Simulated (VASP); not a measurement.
# Se (R-3m) in VASP: further runs, part 2 of 2

VASP 6.6.1.

## Step 5: Single point, r2SCAN

Contents of POSCAR:

```
Se
1.0
    1.9404854027      1.1203397696      0.9249914037
   -1.9404854027      1.1203397696      0.9249914037
    0.0000000000     -2.2406795392      0.9249914037
Se
1
Direct
    0.0000000000      0.0000000000      0.0000000000
```

Contents of INCAR.step1:

```
SYSTEM = Se
ALGO = Normal
EDIFF = 1E-5
ENCUT = 550
GGA = PE
GGA_COMPAT = .FALSE.
ISMEAR = 0
LASPH = .TRUE.
LCHARG = .FALSE.
LREAL = .FALSE.
LWAVE = .TRUE.
NBANDS = 9
NELM = 120
PREC = Accurate
SIGMA = 0.1
```

Contents of INCAR.step2:

```
SYSTEM = Se
ALGO = Normal
EDIFF = 1E-6
ENCUT = 550
GGA_COMPAT = .FALSE.
ISIF = 2
ISMEAR = 0
ISTART = 1
LASPH = .TRUE.
LCHARG = .FALSE.
LMIXTAU = .TRUE.
LREAL = .FALSE.
LWAVE = .FALSE.
METAGGA = R2SCAN
NBANDS = 9
NELM = 120
PREC = Accurate
SIGMA = 0.1
```

Contents of KPOINTS:

```
k-points
0
G
  9 9 9
  0 0 0
```

Potentials or basis: VASP PAW PBE potentials, release 64 (Se).

On the command line:

```bash
cat potpaw_PBE.64/Se/POTCAR > POTCAR
cp INCAR.step1 INCAR
mpirun -np 1 vasp_std > vasp.out
cp INCAR.step2 INCAR
mpirun -np 1 vasp_std > vasp.out
```

OUTCAR:

```text
SYSTEM = Se
   EDIFF = 1E-6
   ENCUT = 550
   ISIF = 2
   ISMEAR = 0
   ISTART = 1
   LASPH = .TRUE.
   LREAL = .FALSE.
   METAGGA = R2SCAN
   NELM = 120
   PREC = Accurate

 ion  position               nearest neighbor table
   1  0.000  0.000  0.000-

  LATTYP: Found a trigonal (rhomboedric) cell.
 ALAT       =     2.4240985736
 COS(alpha) =    -0.2815932279

  Lattice vectors:

 A1 = (   1.9404854027,   1.1203397696,   0.9249914037)
 A2 = (  -1.9404854027,   1.1203397696,   0.9249914037)
 A3 = (   0.0000000000,  -2.2406795392,   0.9249914037)

Analysis of symmetry for initial positions (statically):
=====================================================================
 Subroutine PRICEL returns:
 Original cell was already a primitive cell.

 Routine SETGRP: Setting up the symmetry group for a
 trigonal (rhombohedral) supercell.

 Subroutine GETGRP returns: Found 12 space group operations
 (whereof 12 operations were pure point group operations)
 out of a pool of 12 trial point group operations.

The static configuration has the point symmetry D_3d.

Analysis of symmetry for dynamics (positions and initial velocities):
=====================================================================
 Subroutine PRICEL returns:
 Original cell was already a primitive cell.

 Routine SETGRP: Setting up the symmetry group for a
 trigonal (rhombohedral) supercell.

 Subroutine GETGRP returns: Found 12 space group operations
 (whereof 12 operations were pure point group operations)
 out of a pool of 12 trial point group operations.

The dynamic configuration has the point symmetry D_3d.

 Subroutine INISYM returns: Found 12 space group operations
 (whereof 12 operations are pure point group operations),
 and found     1 'primitive' translations

[... 114 lines left out ...]
  Fermi-wavevector in a.u.,A,eV,Ry     =   1.297007  2.450987 22.888080  1.682226
  Thomas-Fermi vector in A             =   2.428427
   LORBIT       =      0    0 simple, 1 ext, 2 COOP (PROOUT), +10 PAW based schemes
   METAGGA = R2SCAN    functional components
   LHFCALC =     F    Hartree Fock is set to
   AEXX    =    0.0000 exact exchange contribution
   IVDW    =     0    specifies the selected vdW correction
   LEPSILON=     F    determine dielectric tensor
   LRPA    =     F    only Hartree local field effects (RPA)
 non-spin polarized calculation
 Gauss-broadening in eV      SIGMA  =   0.10
  energy-cutoff  :      550.00
  volume of cell :       12.07
 maximum number of plane-waves:       368
   NGX =  9   NGY =  9   NGZ =  9

 number of electron       5.9999999 magnetization

 Free energy of the ion-electron system (eV)
  ---------------------------------------------------
  ext. energy  EPLUGINS =         0.00000000
  ---------------------------------------------------
  free energy    TOTEN  =       -11.57896389 eV

  energy without entropy =      -11.57652794  energy(sigma->0) =      -11.57774592

 E-fermi :  13.5061     XC(G=0): -13.8773

 val. band max:       13.4882844995   @ k =  -0.2222   0.2222   0.0000
 cond. band min:      13.5248294013   @ k =  -0.1111   0.4444   0.1111
 fundamental gap:      0.0365449018
 Fermi energy:        13.5060654775

 k-point     1 :       0.0000    0.0000    0.0000
  band No.  band energies     occupation
      1     -10.0983      2.00000
      2      18.1487      0.00000
      3      20.8753      0.00000
      4      20.8753      0.00000
      5      25.5556      0.00000
      6      25.5556      0.00000
      7      28.8298      0.00000
      8      33.5853      0.00000
      9      33.5853      0.00000
[... 265 lines left out ...]
 k-point    24 :       0.4444    0.4444    0.0000
  band No.  band energies     occupation
      1      -0.6934      2.00000
      2       1.5281      2.00000
      3       8.9641      2.00000
      4      17.9678      0.00000
      5      21.1433      0.00000
      6      25.1035      0.00000
      7      33.6263      0.00000
      8      33.6524      0.00000
      9      38.5187      0.00000

 [... further k-points ...]

------------------------ aborting loop because EDIFF is reached ----------------------------------------

  FORCE on cell =-STRESS in cart. coord.  units (eV):
  Direction    XX          YY          ZZ          XY          YZ          ZX
  --------------------------------------------------------------------------------------
  -------------------------------------------------------------------------------------
  Total        9.4703692      9.4703692      9.4719975      0.0000000      0.0000000      0.0000000
  in kB     1257.5591274   1257.5591274   1257.7753504      0.0000000      0.0000000      0.0000000
  external PRESSURE =    1257.6312018 kB  Pullay stress =       0.0000000 kB

 VOLUME and BASIS-vectors are now :
 -----------------------------------------------------------------------------
  energy-cutoff  :      550.00
  volume of cell :       12.07
      direct lattice vectors                 reciprocal lattice vectors
     1.940485403  1.120339770  0.924991404     0.257667488  0.148764394  0.360363709
    -1.940485403  1.120339770  0.924991404    -0.257667488  0.148764394  0.360363709
     0.000000000 -2.240679539  0.924991404     0.000000000 -0.297528788  0.360363709

 POSITION                                       TOTAL-FORCE (eV/Angst)
 -----------------------------------------------------------------------------------
      0.00000      0.00000      0.00000        -0.000000     -0.000000     -0.000000
 -----------------------------------------------------------------------------------
    total drift:                                0.000000     -0.000000      0.000000

  FREE ENERGIE OF THE ION-ELECTRON SYSTEM (eV)
  ---------------------------------------------------
  free  energy   TOTEN  =       -11.5789638936 eV

  energy  without entropy=      -11.5765279409  energy(sigma->0) =      -11.57774592
```

OSZICAR.step1:

```text
N       E                     dE             d eps       ncg     rms          rms(c)
DAV:   1     0.107203725811E+02    0.10720E+02   -0.35158E+03  1578   0.643E+02
DAV:   2    -0.747861743257E+00   -0.11468E+02   -0.11033E+02  2163   0.834E+01
DAV:   3    -0.916542936539E+00   -0.16868E+00   -0.16812E+00  1894   0.866E+00
DAV:   4    -0.916760382035E+00   -0.21745E-03   -0.21744E-03  2093   0.265E-01
DAV:   5    -0.916760464451E+00   -0.82416E-07   -0.81257E-07  1773   0.338E-03    0.929E+00
DAV:   6    -0.906571602745E+00    0.10189E-01   -0.15866E-03  1851   0.284E-01    0.561E+00
DAV:   7    -0.901547508020E+00    0.50241E-02   -0.28614E-03  1882   0.415E-01    0.649E-02
DAV:   8    -0.901520276934E+00    0.27231E-04   -0.48392E-05  1728   0.428E-02    0.159E-02
DAV:   9    -0.901519743622E+00    0.53331E-06   -0.44741E-06  1040   0.134E-02
   1 F= -.90151974E+00 E0= -.90024402E+00  d E =-.255144E-02
```

It took 23 s on 1 thread of Intel Xeon 8481C, shared host; peak memory 0.13 GiB.

What came out:

| Item | Value |
| --- | --- |
| Free energy | -11.5790 eV |
| Pressure | 125.8 GPa |
| Band gap on the k mesh | zero (bands 3 and 4 overlap by 13.78 eV) |

Levels at points of the mesh, in eV from the Fermi level:
```
           k point  band 1  band 2  band 3  band 4  band 5  band 6  band 7  band 8
(0.00, 0.00, 0.00)  -23.60    4.64    7.37    7.37   12.05   12.05   15.32   20.08
```

Caveat: the cell stands under pressure; the PAW data sets were made with another functional, which shifts forces and pressure a little.

## Step 6: The runs side by side

```tsv
task	cell	gap on the mesh (eV)	pressure (GPa)
relaxation of cell and atoms	relaxed to 125 GPa from a = 2.424 Å, angles 106.4°, 1 atom	none	125.0
relaxation of cell and atoms	relaxed from a = 2.391 Å, angles 107.2°, 1 atom	none	-0.3
single point	a = 2.391 Å, angles 107.2°, 1 atom	none	161.1
single point	a = 2.424 Å, angles 106.4°, 1 atom	none	125.8
```

Alike in all rows: level r2SCAN; potentials or basis VASP PAW PBE potentials, release 64 (Se); no spin polarisation; k mesh 9 × 9 × 9; cutoff (eV) 550; smearing gaussian 0.1 eV.

Caveats: the PAW data sets were made with another functional, which shifts forces and pressure a little; the cell is relaxed towards a set pressure, so the run minimises the enthalpy, not the energy (at least some runs); the stress differs along the axes, from 158 to 166 GPa (at least some runs); the cell stands under pressure (at least some runs).

Total energies depend on the potentials used, so only differences within one code and one set of settings carry meaning.

The gap in the log of VASP goes by the Fermi energy; the results here count the filled bands.